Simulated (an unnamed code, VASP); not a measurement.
C in VASP and in the unnamed code

POSCAR

```
C
1.0
    0.0000000000      2.1270000000      3.3480000000
    1.2280000000      0.0000000000      3.3480000000
    1.2280000000      2.1270000000      0.0000000000
C
2
Direct
    0.0488541497      0.8615401156      0.4839517971
    0.8333300000      0.1666700000      0.8333300000
```

INCAR.step1

```
ALGO = Normal
EDIFF = 1E-4
ENCUT = 520
GGA = PE
ISMEAR = 0
LASPH = T
LCHARG = F
LREAL = F
LWAVE = T
NBANDS = 11
NELM = 80
PREC = Accurate
SIGMA = 0.05
```

INCAR.step2

```
ALGO = Normal
EDIFF = 1E-6
ENCUT = 520
ISIF = 2
ISMEAR = 0
ISTART = 1
LASPH = T
LCHARG = F
LMIXTAU = T
LREAL = F
LWAVE = F
METAGGA = R2SCAN
NBANDS = 11
NELM = 80
PREC = Accurate
SIGMA = 0.05
```

File KPOINTS:

```
k-points
0
Gamma
  14 14 14
```

Input for the unnamed code:

```yaml
crystal:
  lattice:
    - [0.0, 2.127, 3.348]
    - [1.228, 0.0, 3.348]
    - [1.228, 2.127, 0.0]
  atoms:
    - { symbol: C, position: [0.0488541497, 0.8615401156, 0.4839517971] }
    - { symbol: C, position: [0.83333, 0.16667, 0.83333] }
basis:
  ecutwfc: 500
kpoints:
  mp_grid: { grid: [14, 14, 14] }
hamiltonian:
  xc: r2scan
scf:
  occupations: { method: gaussian, width: 0.05 }
output:
  forces: true
  stress: true
  eigenvalues: true
```

Alike in both runs: task single point; functional r2SCAN; k mesh 14 × 14 × 14; occupations gaussian, width 0.05 eV; no spin polarisation.

```csv
,VASP,unnamed code
version,VASP 6.6.1,unnamed code
potentials or method,"VASP PAW PBE potentials, release 64 (C)","scalar-relativistic, plane waves, PAW"
plane-wave cutoff (eV),520,500
valence electrons in the cell,8,8
```

|  | VASP | unnamed code | unnamed code less VASP |
| --- | --- | --- | --- |
| gap on the k mesh at the Fermi level (eV) | 0.53 | 0.58 | +0.046 |
| least direct gap on the mesh (eV) | 1.12 | 1.17 | +0.053 |
| rms of the force components (eV/Å) | 50.170 | 48.166 | -2.0038 |

VASP's potentials were made for PBE, not for r2SCAN. Atom by atom the forces differ by 2.010 eV/Å (rms over components).

Run times:

|  | VASP | unnamed code |
| --- | --- | --- |
| wall time | not given | 72 s |
| run on | 1 core | 1 thread |
| processor | Intel Xeon 6975P-C (Granite Rapids) | Intel Xeon at 2.5 GHz (Skylake/Cascade Lake) |
| launch command | `mpirun -np 1 vasp_std > vasp.out` | `dft run input.yaml --threads 1 --pin off --max-ram 2560MiB --backend cpu --events-out ev --progress --plain --runs-dir out` |

Each run was timed once on a host shared with other jobs, which can slow it. A run may also have computed things that aren't shown. The unnamed code was a development build. These times show the scale of the cost.
